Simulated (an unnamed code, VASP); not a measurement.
## One calculation of Si4F, two programs

Contents of INCAR:

```
ALGO     = Normal         # electronic algorithm
DIPOL    = 0.5 0.5 0.326
EDIFF    = 1E-6           # SCF threshold, eV
ENCUT    = 520            # plane-wave cutoff, eV
GGA      = PE             # functional
IDIPOL   = 3            
ISIF     = 2              # what is computed and relaxed
ISMEAR   = 0              # smearing method
ISPIN    = 2              # spin polarisation
IVDW     = 12             # dispersion correction
LASPH    = True           # aspherical terms in the spheres
LCHARG   = False          # write CHGCAR
LDIPOL   = True         
LORBIT   = 11             # projections on sites
LREAL    = False          # projectors in reciprocal space
LWAVE    = False          # write WAVECAR
MAGMOM   = 0 0 0 0 1      # initial moments
NBANDS   = 24             # bands
NELM     = 150            # most SCF steps
PREC     = Accurate       # precision mode
SIGMA    = 0.05           # smearing width, eV
```

Contents of KPOINTS:

```
k-points
0
Gamma
  9 9 1
```

Contents of POSCAR:

```
Si4F
1.0
    3.8333442603      0.0000000000      0.0000000000
   -1.9166721302      3.3197735109      0.0000000000
    0.0000000000      0.0000000000     20.9083834853
Si F
4 1
Direct
    0.3333333333      0.6666666667      0.1913108205
    0.0000000000      0.0000000000      0.2287349533
    0.0000000000      0.0000000000      0.3468742271
    0.6666666667      0.3333333333      0.3782398334
    1.1666666667      0.6666666667      0.4834607846
```

Input for the unnamed code:

```yaml
crystal:
  lattice:
    - [3.8333442603, 0.0, 0.0]
    - [-1.9166721302, 3.3197735109, 0.0]
    - [0.0, 0.0, 20.9083834853]
  atoms:
    - { symbol: Si, position: [0.3333333333, 0.6666666667, 0.1913108205] }
    - { symbol: Si, position: [0.0, 0.0, 0.2287349533] }
    - { symbol: Si, position: [0.0, 0.0, 0.3468742271] }
    - { symbol: Si, position: [0.6666666667, 0.3333333333, 0.3782398334] }
    - { symbol: F, position: [1.1666666667, 0.6666666667, 0.4834607846], spin: 1.0 }
basis:
  ecutwfc: 420
kpoints:
  mp_grid: { grid: [9, 9, 1] }
hamiltonian:
  xc: pbe
  pseudopotentials: { kind: paw, paw: { folder: soft_1 } }
  dispersion: d3bj
scf:
  occupations: { method: gaussian, width: 0.05 }
output:
  forces: true
  eigenvalues: true
  populations: true
magnetization:
  spin_polarized: true
efield:
  axis: 3
  dipole_correction: true
  ramp_width: 0.04
```

Alike in both runs: task single point; functional PBE; dispersion D3(BJ); k mesh 9 × 9 × 1; occupations gaussian, width 0.05 eV; collinear spin.

|  | VASP | unnamed code |
| --- | --- | --- |
| version | VASP 6.6.1 | unnamed code |
| potentials or method | VASP PAW PBE potentials, release 64 (Si, F) | scalar-relativistic, plane waves, PAW |
| plane-wave cutoff (eV) | 520 | 420 |
| valence electrons in the cell | 23 | 23 |

The unnamed code gave:

* gap on the k mesh at the Fermi level (eV): 0.04
* least direct gap on the mesh (eV): 0.13
* rms of the force components (eV/Å): 0.757
* net moment per atom (μB): 0.20
* size of the moment on the site where the two differ most (μB): 0.29

Estimate VASP's values.

gap on the k mesh at the Fermi level (eV): 0.04; least direct gap on the mesh (eV): 0.13; rms of the force components (eV/Å): 0.755; net moment per atom (μB): 0.20; size of the moment on the site where the two differ most (μB): 0.26.

Site moments also hang on the region over which each program counts them. Atom by atom the forces differ by 0.004 eV/Å (rms over components).

Time and hardware:

- unnamed code: 82 s of wall time on 1 thread of an Arm Neoverse V1, started by `dft run input.yaml --threads 1 --pin off --max-ram 3072MiB --backend cpu --events-out ev --progress --plain --runs-dir out`.

Each time is that of a single run on a shared host, so it is rough. A run may also have computed things that aren't shown. The unnamed code was a development build. These times show the scale of the cost.
